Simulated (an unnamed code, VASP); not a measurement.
## Be5Te2 in VASP and in the unnamed code

```
Be Te
1.0
     1.94162    1.12099    8.64127
    -1.94162    1.12099    8.64127
     0.00000   -2.24198    8.64127
Be Te
5 2
Cartesian
  -0.6461 1.1290 11.2216
  0.0000 0.0000 21.7673
  1.3008 -0.0050 11.2216
  -0.6547 -1.1240 11.2216
  0.0000 0.0000 7.9127
  0.0000 0.0000 17.4402
  0.0000 0.0000 5.4663
```

Change from the starting cell: the structure that the rattled cell fell into.

Alike in both runs: functional PBE; k mesh 12 × 12 × 12; occupations gaussian, width 0.1 eV; no spin polarisation.

The unnamed code relaxed the structure, and its values are those at the end. VASP's run is a single point on that final structure, the one shown.

```csv
,VASP,unnamed code
version,VASP 6.6.1,unnamed code
potentials or method,"VASP PAW PBE potentials, release 64 (Be, Te)","scalar-relativistic, plane waves, PAW"
plane-wave cutoff (eV),520,420
valence electrons in the cell,22,42
```

|  | VASP | unnamed code | unnamed code less VASP |
| --- | --- | --- | --- |
| gap on the k mesh at the Fermi level (eV) | none | none | - |
| pressure (GPa) | 0.1 | 0.0 | -0.13 |
| rms of the force components (eV/Å) | 0.004 | 0.000 | -0.0033 |

A gap of «none» marks a metal or a gap that the smearing closes. VASP's potentials hold 22 valence electrons a cell and the unnamed code's 42, so a difference there can come from the potentials and not from the codes.

Spin-orbit coupling is off throughout.

How long it took:

|  | VASP | unnamed code |
| --- | --- | --- |
| wall time | not given | 246 s |
| run on | 1 core | 1 thread |
| processor | Intel Xeon 6975P-C (Granite Rapids) | Intel Xeon 6975P-C (Granite Rapids) |
| launch command | `mpirun -np 1 vasp_std > vasp.out` | `dft run input.yaml --threads 1 --pin off --max-ram 2560MiB --backend cpu --events-out ev --progress --plain --runs-dir out` |

Each run was timed once on a host shared with other jobs, which can slow it. The unnamed code's time covers its whole relaxation, of 6 steps. The unnamed code was a development build. These times show the scale of the cost.
